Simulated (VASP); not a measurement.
## BiAs: relaxation of cell and atoms with PBE

Crystal: BiAs.

```xyz
2
Lattice="3.9060 0.0000 0.0000 -1.9530 3.3827 0.0000 0.0000 0.0000 4.3420" Properties=species:S:1:pos:R:3 pbc="T T T"
Bi    0.0000    2.2552    0.2681
As    1.9530    1.1276    1.6970
```

The cell was generated, and may not be a known phase.

```yaml
Program: VASP 6.6.1
Task: relaxation of cell and atoms
Functional: PBE
Potentials_or_basis: VASP PAW PBE potentials, release 64 (Bi_d, As)
Cutoff: 500 eV
k_mesh: 6 × 6 × 5
Occupations: gaussian, width 0.2 eV
Spin: no spin polarisation
Dipole_correction: no
Further_INCAR_settings: ALGO = Normal; EDIFF = 1e-07; IBRION = 2; EDIFFG = -0.08; NSW = 36; ISIF = 3
```

```
Relaxed volume                        : 31.96 Å³/atom
Relaxed cell                          : a = 4.061 Å, b = 4.061 Å, c = 4.476 Å, α = 90.00°, β = 90.00°, γ = 120.00°
Space group after relaxing (to 0.1 Å) : P3m1 (No. 156)
Energy gained by relaxing             : 106.3 meV/atom
Ionic steps                           : 6
Pressure after relaxing               : 0.2 GPa
Largest force after relaxing          : 0.032 eV/Å
Band gap on the k mesh                : 0.21 eV (least direct gap 1.03 eV)
```

Forces in eV/Å, atoms in the order of the input:
```
Bi   0.000  0.000  0.032
As   0.000  0.000 -0.032
```

Stress tensor (GPa, compression positive):
```
 0.28  0.00  0.00
 0.00  0.28  0.00
 0.00  0.00 -0.02
```

The path:
```tsv
step	energy change (eV)	largest force (eV/Å)	pressure (GPa)	volume (Å³)
1	0.0000	1.5617	8.62	57.37
2	-0.0289	1.2421	-5.01	71.17
3	-0.2107	0.1408	0.01	63.87
4	-0.2108	0.1130	0.15	63.73
5	-0.2108	0.0865	0.28	63.60
6	-0.2127	0.0322	0.18	63.93
```

Final structure:
```
Bi As
1.0
     4.06078    0.00000    0.00000
    -2.03039    3.51674    0.00000
     0.00000    0.00000    4.47635
Bi As
1 1
Cartesian
  0.0000 2.3445 0.2416
  2.0304 1.1722 1.7843
```

Levels at points of the mesh, in eV from the valence-band top:
| k point | band 6 | band 7 | band 8 | band 9 | band 10 | band 11 | band 12 | band 13 | band 14 |
| --- | --- | --- | --- | --- | --- | --- | --- | --- | --- |
| (0.00, 0.00, 0.00) | -13.14 | -7.30 | -2.08 | -0.74 | -0.74 | 1.98 | 2.67 | 2.67 | 6.26 |
| (0.50, 0.00, 0.00) | -11.30 | -9.59 | -2.71 | -2.27 | -1.05 | 1.11 | 1.82 | 4.39 | 4.69 |

Run time: 2.2 min on 1 thread of Intel Xeon 8481C, on a shared host, peak memory 0.18 GiB.

Caveat: spin-orbit coupling is left out, which moves the levels of the heavy elements; this functional lacks dispersion, which binds layers or chains, so the pressure and a relaxed spacing across them are unreliable; the relaxation stopped at a loose force limit of 0.08 eV/Å, so its end isn't a converged minimum. A k mesh can miss the band edges.
